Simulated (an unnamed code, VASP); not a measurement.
**One calculation of SiC, two programs**

```xyz
12
Lattice="3.0593 0.0000 0.0000 -1.5296 2.6494 0.0000 0.0000 0.0000 15.0107" Properties=species:S:1:pos:R:3 pbc="T T T"
Si    0.0000    0.0000    1.8769
Si    0.0000    0.0000    9.3823
Si    0.0000    1.7663    4.3804
Si    1.5296    0.8831   11.8858
Si    0.0000    1.7663   14.3849
Si    1.5296    0.8831    6.8795
C     0.0000    0.0000   -0.0047
C     0.0000    0.0000    7.5006
C     0.0000    1.7663    2.5042
C     1.5296    0.8831   10.0095
C     0.0000    1.7663   12.5087
C     1.5296    0.8831    5.0034
```

Alike in both runs: functional LDA; k mesh 10 × 10 × 2; no spin polarisation.

The unnamed code relaxed the structure, and its values are those at the end. VASP's run is a single point on that final structure, the one shown.

|  | VASP | unnamed code |
| --- | --- | --- |
| version | VASP 6.6.1 | unnamed code |
| potentials or method | VASP PAW LDA potentials, release 64 (Si, C) | scalar-relativistic, plane waves, PAW |
| plane-wave cutoff (eV) | 520 | 420 |
| occupations | gaussian, width 0.01 eV | fixed |
| valence electrons in the cell | 48 | 48 |

The unnamed code gave:

- gap on the k mesh at the Fermi level (eV): 1.98
- least direct gap on the mesh (eV): 3.08
- pressure (GPa): 0.0

Q: Estimate VASP's values.

A: gap on the k mesh at the Fermi level (eV): 1.97; least direct gap on the mesh (eV): 3.07; pressure (GPa): 0.4.

LDA's correlation is that of Perdew and Zunger in VASP and of Perdew and Wang (1992) in the unnamed code.

Run times:

- unnamed code: 20 s of wall time on 8 threads of an Arm Neoverse V1, started by `dft run input.yaml --threads 8 --pin off --max-ram 20480MiB --backend cpu --events-out ev --progress --plain --runs-dir out`.

Each run was timed once on a host shared with other jobs, which can slow it. The unnamed code's time covers its whole relaxation, of 8 steps. The unnamed code was a development build. These times show the scale of the cost.
